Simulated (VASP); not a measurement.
# BeS (I-4m2) in VASP: single point with HSE06

Aim: the single point of BeS with HSE06.

Everything below comes from runs of VASP 6.6.1. Logs are shortened: lines on timing, memory, paths and dates and some standing lists are left out, and cuts for length are marked.

### 1 The cell of the first run

The structure is tetragonal, space group I-4m2 (No. 119). The conventional cell has a = 3.455 Å, b = 3.455 Å, c = 4.798 Å, α = 90.00°, β = 90.00°, γ = 90.00°. Be (site symmetry -4m2) has 4 S at 2.10 Å within 2.8 Å. Within 2.8 Å of S (site symmetry -4m2) lie 4 Be at 2.10 Å.

### 2 Single point, HSE06

POSCAR reads:

```
BeS
1.0
    0.0000000000      2.4430542492      2.3987921173
    2.4430542492      0.0000000000      2.3987921173
    2.4430542492      2.4430542492      0.0000000000
Be S
1 1
Direct
    0.0000000000      0.0000000000      0.0000000000
    0.2500000000      0.2500000000      0.2500000000
```

INCAR.step1 reads:

```
SYSTEM = BeS
ALGO     = Normal         ! electronic algorithm
EDIFF    = 1E-5           ! SCF threshold, eV
ENCUT    = 520            ! plane-wave cutoff, eV
GGA      = PE             ! functional
GGA_COMPAT= .False.      
ISIF     = 2              ! what is computed and relaxed
ISMEAR   = 0              ! smearing method
LASPH    = .True.         ! aspherical terms in the spheres
LCHARG   = .False.        ! write CHGCAR
LREAL    = .False.        ! projectors in reciprocal space
LWAVE    = .True.         ! write WAVECAR
NBANDS   = 11             ! bands
NELM     = 120            ! most SCF steps
PREC     = Accurate       ! precision mode
SIGMA    = 0.01           ! smearing width, eV
```

INCAR.step2 reads:

```
SYSTEM = BeS
ALGO     = Normal         ! electronic algorithm
EDIFF    = 1E-6           ! SCF threshold, eV
ENCUT    = 520            ! plane-wave cutoff, eV
GGA      = PE             ! functional
GGA_COMPAT= .False.      
HFSCREEN = 0.2079         ! screening, 1/A
ISIF     = 2              ! what is computed and relaxed
ISMEAR   = 0              ! smearing method
ISTART   = 1            
LASPH    = .True.         ! aspherical terms in the spheres
LCHARG   = .False.        ! write CHGCAR
LHFCALC  = .True.         ! exact exchange
LREAL    = .False.        ! projectors in reciprocal space
LWAVE    = .False.        ! write WAVECAR
NBANDS   = 11             ! bands
NELM     = 120            ! most SCF steps
PREC     = Accurate       ! precision mode
PRECFOCK = Normal       
SIGMA    = 0.01           ! smearing width, eV
```

KPOINTS reads:

```
k-points
0
Gamma
  6 6 6
  0 0 0
```

Potentials or basis: VASP PAW PBE potentials, release 64 (Be, S).

On the command line:

```sh
$ cat potpaw_PBE.64/Be/POTCAR potpaw_PBE.64/S/POTCAR > POTCAR
$ cp INCAR.step1 INCAR
$ mpirun -np 1 vasp_std > vasp.out
$ cp INCAR.step2 INCAR
$ mpirun -np 1 vasp_std > vasp.out
```

OUTCAR:

```text
SYSTEM = BeS
   EDIFF = 1E-6
   ENCUT = 520
   GGA = PE
   HFSCREEN = 0.2079
   ISIF = 2
   ISMEAR = 0
   ISTART = 1
   LASPH = .True.
   LHFCALC = .True.
   LREAL = .False.
   NELM = 120
   PREC = Accurate
   PRECFOCK = Normal

 ion  position               nearest neighbor table
   1  0.000  0.000  0.000-   2 2.10   2 2.10   2 2.10   2 2.10
   2  0.250  0.250  0.250-   1 2.10   1 2.10   1 2.10   1 2.10

  LATTYP: Found a body centered tetragonal cell.
 ALAT       =     3.4550004528
 C/A-ratio  =     1.3885914923

  Lattice vectors:

 A1 = (   0.0000000000,  -2.4430542492,  -2.3987921173)
 A2 = (   0.0000000000,   2.4430542492,  -2.3987921173)
 A3 = (   2.4430542492,   0.0000000000,   2.3987921173)

Analysis of symmetry for initial positions (statically):
=====================================================================
 Subroutine PRICEL returns:
 Original cell was already a primitive cell.

 Routine SETGRP: Setting up the symmetry group for a
 body centered tetragonal supercell.

 Subroutine GETGRP returns: Found  8 space group operations
 (whereof  8 operations were pure point group operations)
 out of a pool of 16 trial point group operations.

The static configuration has the point symmetry D_2d.

Analysis of symmetry for dynamics (positions and initial velocities):
=====================================================================
 Subroutine PRICEL returns:
 Original cell was already a primitive cell.

 Routine SETGRP: Setting up the symmetry group for a
 body centered tetragonal supercell.

 Subroutine GETGRP returns: Found  8 space group operations
 (whereof  8 operations were pure point group operations)
 out of a pool of 16 trial point group operations.

The dynamic configuration has the point symmetry D_2d.

 Subroutine INISYM returns: Found  8 space group operations
 (whereof  8 operations are pure point group operations),
 and found     1 'primitive' translations

----------------------------------------------------------------------------------------

                                     Primitive cell

  volume of cell :      28.6344

  direct lattice vectors                    reciprocal lattice vectors
     0.000000000  2.443054249  2.398792117    -0.204661849  0.204661849  0.208438237
     2.443054249  0.000000000  2.398792117     0.204661849 -0.204661849  0.208438237
     2.443054249  2.443054249  0.000000000     0.204661849  0.204661849 -0.208438237

  length of vectors
     3.423845453  3.423845453  3.455000453     0.356678348  0.356678348  0.356678348

  position of ions in fractional coordinates (direct lattice)
     0.000000000  0.000000000  0.000000000
     0.250000000  0.250000000  0.250000000

  ion indices of the primitive-cell ions
   primitive index   ion index
                 1           1
                 2           2

----------------------------------------------------------------------------------------

 KPOINTS: k-points

Automatic generation of k-mesh.
 Grid dimensions read from file:
 generate k-points for:    6    6    6

 Generating k-lattice:

  Cartesian coordinates                     Fractional coordinates (reciprocal lattice)
    -0.034110308  0.034110308  0.034739706     0.166666667  0.000000000  0.000000000
     0.034110308 -0.034110308  0.034739706     0.000000000  0.166666667  0.000000000
     0.034110308  0.034110308 -0.034739706     0.000000000  0.000000000  0.166666667

  Length of vectors
     0.059446391  0.059446391  0.059446391

  Shift w.r.t. Gamma in fractional coordinates (k-lattice)
     0.000000000  0.000000000  0.000000000

 Subroutine IBZKPT returns following result:
 ===========================================

 Found     30 irreducible k-points:

 Following reciprocal coordinates:
            Coordinates               Weight
  0.000000  0.000000  0.000000      1.000000
  0.166667  0.000000  0.000000      8.000000
  0.333333  0.000000  0.000000      8.000000
  0.500000  0.000000  0.000000      4.000000
  0.166667  0.166667  0.000000      2.000000
  0.333333  0.166667  0.000000      8.000000
[... 16 lines left out ...]
  0.333333  0.000000  0.333333      4.000000
  0.500000  0.000000  0.333333     16.000000
 [... further k-points ...]
   k-points           NKPTS =     30   k-points in BZ     NKDIM =    216   number of bands    NBANDS=     11
   number of dos      NEDOS =    301   number of ions     NIONS =      2
   total plane-waves  NPLWV =  21952
   dimension x,y,z NGX =    28 NGY =   28 NGZ =   28
   dimension x,y,z NGXF=    56 NGYF=   56 NGZF=   56
   ions per type =               1   1
   NGX,Y,Z   is equivalent  to a cutoff of  13.60, 13.60, 13.47 a.u.
   NGXF,Y,Z  is equivalent  to a cutoff of  27.19, 27.19, 26.95 a.u.
 SYSTEM =  BeS
   PREC   = accura    normal or accurate (medium, high low for compatibility)
   ISTART =      1    job   : 0-new  1-cont  2-samecut
   ICHARG =      0    charge: 1-file 2-atom 10-const
   ISPIN  =      1    spin polarized calculation?
   LNONCOLLINEAR =      F non collinear calculations
   LSORBIT =      F    spin-orbit coupling
   LASPH  =      T    aspherical Exc in radial PAW
   ENCUT  =  520.0 eV  38.22 Ry    6.18 a.u.   6.37  6.37  6.42*2*pi/ulx,y,z
   NELM   =    120;   NELMIN=  2; NELMDL=  0     # of ELM steps
   EDIFF  = 0.1E-05   stopping-criterion for ELM
   LREAL  =      F    real-space projection
   EDIFFG = 0.1E-04   stopping-criterion for IOM
   NSW    =      0    number of steps for IOM
   IBRION =     -1    ionic relax: 0-MD 1-quasi-New 2-CG
   NFREE  =      0    steps in history (QN), initial steepest desc. (CG)
   ISIF   =      2    stress and relaxation
   ISYM   =      3    0-nonsym 1-usesym 2-fastsym
   POTIM  = 0.5000    time-step for ionic-motion
   TEBEG  =    0.0;   TEEND  =   0.0 temperature during run
   PSTRESS=    0.0 pullay stress
   NELECT =       8.0000    total number of electrons
   NUPDOWN=      -1.0000    fix difference up-down
   EMIN   =  10.00;   EMAX   =-10.00  energy-range for DOS
   EFERMI =   0.00;   METHOD = LEGACY
   ISMEAR =     0;   SIGMA  =   0.01  broadening in eV -4-tet -1-fermi 0-gaus
   EFERMI_NEDOS =   21; number of points for ismear=-14 and -15
   IALGO  =     38    algorithm
   IMIX   =      1    mixing-type and parameters
     AMIX     =   0.40;   BMIX     =  1.00
     AMIX_MAG =   1.60;   BMIX_MAG =  1.00
  volume/ion in A,a.u.               =      14.32        96.62
  Fermi-wavevector in a.u.,A,eV,Ry     =   1.070225  2.022433 15.583871  1.145382
  Thomas-Fermi vector in A             =   2.205929
   LORBIT       =      0    0 simple, 1 ext, 2 COOP (PROOUT), +10 PAW based schemes
   GGA     = PE    functional components
   LHFCALC =     T    Hartree Fock is set to
   PRECFOCK=normal    Normal, Fast or Accurate (Low or Medium for compatibility)
   ENCUT4O =  -1.0   cutoff for four orbital integrals eV
   NKREDX  =     1    reduce k-point grid by
   NKREDY  =     1    reduce k-point grid by
   NKREDZ  =     1    reduce k-point grid by
   AEXX    =    0.2500 exact exchange contribution
   HFSCREEN=    0.2079 screening length (either q_TF or 0.3 A-1)
   HFSCREENC=   0.2079 screening length for correlation (either q_TF or 0.3 A-1)
   ENCUTFOCK=  -1.0 apply spherical cutoff to Coloumb kernel
   IVDW    =     0    specifies the selected vdW correction
   LEPSILON=     F    determine dielectric tensor
   LRPA    =     F    only Hartree local field effects (RPA)
 non-spin polarized calculation
 Gauss-broadening in eV      SIGMA  =   0.01
  energy-cutoff  :      520.00
  volume of cell :       28.63
 maximum number of plane-waves:       793
 NGX is ok and might be reduce to    28

 number of electron       7.9999999 magnetization

 Free energy of the ion-electron system (eV)
  ---------------------------------------------------
  ext. energy  EPLUGINS =         0.00000000
  ---------------------------------------------------
  free energy    TOTEN  =       -11.38633277 eV

  energy without entropy =      -11.38633277  energy(sigma->0) =      -11.38633277

 E-fermi :   3.6659     XC(G=0):  -8.0755

 val. band max:        3.5448716592   @ k =   0.0000   0.0000   0.0000
 cond. band min:       7.4437745860   @ k =   0.5000   0.5000   0.0000
 fundamental gap:      3.8989029267
 Fermi energy:         3.6658801540

 k-point     1 :       0.0000    0.0000    0.0000
  band No.  band energies     occupation
      1     -11.5773      2.00000
      2       3.4477      2.00000
      3       3.4477      2.00000
      4       3.5449      2.00000
      5      10.3342      0.00000
      6      10.3565      0.00000
      7      10.3565      0.00000
      8      10.5074      0.00000
      9      17.5317      0.00000
     10      17.9430      0.00000
     11      19.7234      0.00000

 k-point     2 :       0.1667    0.0000    0.0000
  band No.  band energies     occupation
      1     -11.2365      2.00000
      2       1.4538      2.00000
      3       3.0852      2.00000
      4       3.1847      2.00000
      5      10.2121      0.00000
      6      10.9438      0.00000
      7      10.9555      0.00000
      8      12.6214      0.00000
      9      16.6127      0.00000
     10      16.8703      0.00000
     11      19.4009      0.00000

 k-point     3 :       0.3333    0.0000    0.0000
  band No.  band energies     occupation
      1     -10.3853      2.00000
      2      -1.4888      2.00000
      3       2.5122      2.00000
      4       2.6646      2.00000
      5      10.1074      0.00000
      6      11.3074      0.00000
      7      11.4558      0.00000
      8      15.2601      0.00000
      9      17.5328      0.00000
     10      17.5709      0.00000
     11      19.1303      0.00000
[... 267 lines left out ...]
 k-point    23 :       0.3333    0.0000    0.3333
  band No.  band energies     occupation
      1     -10.0073      2.00000
      2      -0.7780      2.00000
      3       1.1669      2.00000
      4       1.2060      2.00000
      5       8.3640      0.00000
      6      10.2259      0.00000
      7      15.1387      0.00000
      8      15.5022      0.00000
      9      17.8910      0.00000
     10      20.1442      0.00000
     11      22.6995      0.00000

 k-point    24 :       0.5000    0.0000    0.3333
  band No.  band energies     occupation
      1      -9.4128      2.00000
      2      -1.6855      2.00000
      3       0.0335      2.00000
      4       1.0183      2.00000
      5       8.6096      0.00000
      6      10.8997      0.00000
      7      15.6012      0.00000
      8      15.9683      0.00000
      9      19.2756      0.00000
     10      20.4013      0.00000
     11      21.5906      0.00000

 [... further k-points ...]

------------------------ aborting loop because EDIFF is reached ----------------------------------------

  FORCE on cell =-STRESS in cart. coord.  units (eV):
  Direction    XX          YY          ZZ          XY          YZ          ZX
  --------------------------------------------------------------------------------------
  -------------------------------------------------------------------------------------
  Total       -0.1684099     -0.1684099      0.1572456      0.0000000     -0.0000000      0.0000000
  in kB       -9.4230023     -9.4230023      8.7983323      0.0000000     -0.0000000      0.0000000
  external PRESSURE =      -3.3492241 kB  Pullay stress =       0.0000000 kB

 VOLUME and BASIS-vectors are now :
 -----------------------------------------------------------------------------
  energy-cutoff  :      520.00
  volume of cell :       28.63
      direct lattice vectors                 reciprocal lattice vectors
     0.000000000  2.443054249  2.398792117    -0.204661849  0.204661849  0.208438237
     2.443054249  0.000000000  2.398792117     0.204661849 -0.204661849  0.208438237
     2.443054249  2.443054249  0.000000000     0.204661849  0.204661849 -0.208438237

 POSITION                                       TOTAL-FORCE (eV/Angst)
 -----------------------------------------------------------------------------------
      0.00000      0.00000      0.00000        -0.000000     -0.000000      0.000000
      1.22153      1.22153      1.19940         0.000000      0.000000     -0.000000
 -----------------------------------------------------------------------------------
    total drift:                               -0.000001     -0.000001     -0.000000

  FREE ENERGIE OF THE ION-ELECTRON SYSTEM (eV)
  ---------------------------------------------------
  free  energy   TOTEN  =       -11.3863327710 eV

  energy  without entropy=      -11.3863327710  energy(sigma->0) =      -11.38633277
```

Wall time 12 min (1 thread of Oxide Virtual Turin-like, shared host); peak memory 0.22 GiB.

What came out:

- Free energy: -11.3863 eV
- Pressure: -0.3 GPa
- Band gap on the k mesh: 3.90 eV (least direct gap 6.79 eV)

Caveat: the PAW data sets were made with another functional, which shifts forces and pressure a little.
